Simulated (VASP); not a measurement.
Input of a VASP 6.6.1 run:

Contents of INCAR:

```
ALGO = Normal
EDIFF = 1E-8
ENCUT = 1000
GGA = PE
GGA_COMPAT = False
ISIF = 2
ISMEAR = -1
LASPH = True
LCHARG = False
LEFG = True
LREAL = False
LWAVE = False
NBANDS = 28
NELM = 120
PREC = Accurate
SIGMA = 0.05
```

File KPOINTS:

```
k-points
0
Gamma
  8 8 8
```

Contents of POSCAR:

```
BaTiO3
1.0
    4.0206133868      0.0000000000      0.0000000000
    0.0000000000      4.0206133868      0.0000000000
    0.0000000000      0.0000000000      4.0206133868
Ba Ti O
1 1 3
Direct
    0.5000000000      0.5000000000      0.5000000000
    0.0000000000      0.0000000000      0.0000000000
    0.5000000000      0.0000000000      0.0000000000
    0.0000000000      0.5000000000      0.0000000000
    0.0000000000      0.0000000000      0.5000000000
```

Potentials or basis: VASP PAW PBE potentials, release 64 (Ba_sv, Ti_sv, O_h).

Launch:

```bash
$ cat potpaw_PBE.64/Ba_sv/POTCAR potpaw_PBE.64/Ti_sv/POTCAR potpaw_PBE.64/O_h/POTCAR > POTCAR
$ mpirun -np 1 vasp_std > vasp.out
```

Question: Predict the pressure.

Answer: 1.6 GPa.

Question: What does it give for the band gap on the k mesh?

Answer: 1.72 eV (least direct gap 1.88 eV).

Electric field gradients, principal values (V/Å²):
```csv
atom,least,middle,greatest (by size)
1 Ba,0.000,0.000,0.000
2 Ti,0.000,0.000,0.000
3 O,-13.065,-13.065,26.129
4 O,-13.065,-13.065,26.129
5 O,-13.065,-13.065,26.129
```

Caveat: without QUAD_EFG the Cq values of the log hold for a quadrupole moment of 1 mb, not for the nuclei; spin-orbit coupling is left out, which moves the levels of the heavy elements. A k mesh can miss the band edges.

Timing: the VASP run behind this (5 atoms in its input) took 3 min (wall time) on one MPI rank of Intel Xeon Platinum 8259CL (Skylake/Cascade Lake). The host was shared with other jobs, which can slow a run.
